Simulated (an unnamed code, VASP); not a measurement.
K in VASP and in the unnamed code

File POSCAR:

```
K
1.0
    4.4144247520      0.0000000000      0.0000000000
   -0.0015065291      4.4190526552      0.0000000000
   -2.1457294154     -2.1873041691      8.0101231435
K
2
Direct
    0.3688105000      0.6209596000      0.7506401400
    0.6311895000      0.3790404000      0.2493598600
```

The input INCAR.step1:

```
SYSTEM = K
PREC = Accurate
ENCUT = 520
ISMEAR = 0
SIGMA = 0.1
LREAL = .FALSE.
LASPH = .TRUE.
NELM = 80
NBANDS = 16
GGA = PE
ALGO = Normal
EDIFF = 1E-4
LWAVE = .TRUE.
LCHARG = .FALSE.
```

File INCAR.step2:

```
SYSTEM = K
PREC = Accurate
ENCUT = 520
EDIFF = 1E-7
ISMEAR = 0
SIGMA = 0.1
LREAL = .FALSE.
LASPH = .TRUE.
NELM = 80
ALGO = Normal
ISIF = 2
LWAVE = .FALSE.
LCHARG = .FALSE.
METAGGA = R2SCAN
LMIXTAU = .TRUE.
NBANDS = 16
ISTART = 1
```

The input KPOINTS:

```
Automatic mesh
0
G
  8 8 4
  0 0 0
```

Input for the unnamed code:

```yaml
crystal:
  lattice:
    - [4.414424752, 0.0, 0.0]
    - [-0.0015065291, 4.4190526552, 0.0]
    - [-2.1457294154, -2.1873041691, 8.0101231435]
  atoms:
    - { symbol: K, position: [0.3688105, 0.6209596, 0.75064014] }
    - { symbol: K, position: [0.6311895, 0.3790404, 0.24935986] }
basis:
  ecutwfc: 500
kpoints:
  mp_grid: { grid: [8, 8, 4] }
hamiltonian:
  xc: r2scan
scf:
  occupations: { method: gaussian, width: 0.1 }
output:
  forces: true
  stress: true
  eigenvalues: true
```

Alike in both runs: task single point; functional r2SCAN; k mesh 8 × 8 × 4; occupations gaussian, width 0.1 eV; no spin polarisation.

|  | VASP | unnamed code |
| --- | --- | --- |
| version | VASP 6.6.1 | unnamed code |
| potentials or method | VASP PAW PBE potentials, release 64 (K_sv) | scalar-relativistic, plane waves, PAW |
| plane-wave cutoff (eV) | 520 | 500 |
| valence electrons in the cell | 18 | 18 |

```tsv
	VASP	unnamed code	unnamed code less VASP
gap on the k mesh at the Fermi level (eV)	none	none	-
pressure (GPa)	0.0	0.0	+0.02
rms of the force components (eV/Å)	0.003	0.003	0.0000
```

VASP's potentials were made for PBE, not for r2SCAN. Atom by atom the forces differ by 0.000 eV/Å (rms over components). A gap of «none» marks a metal or a gap that the smearing closes.
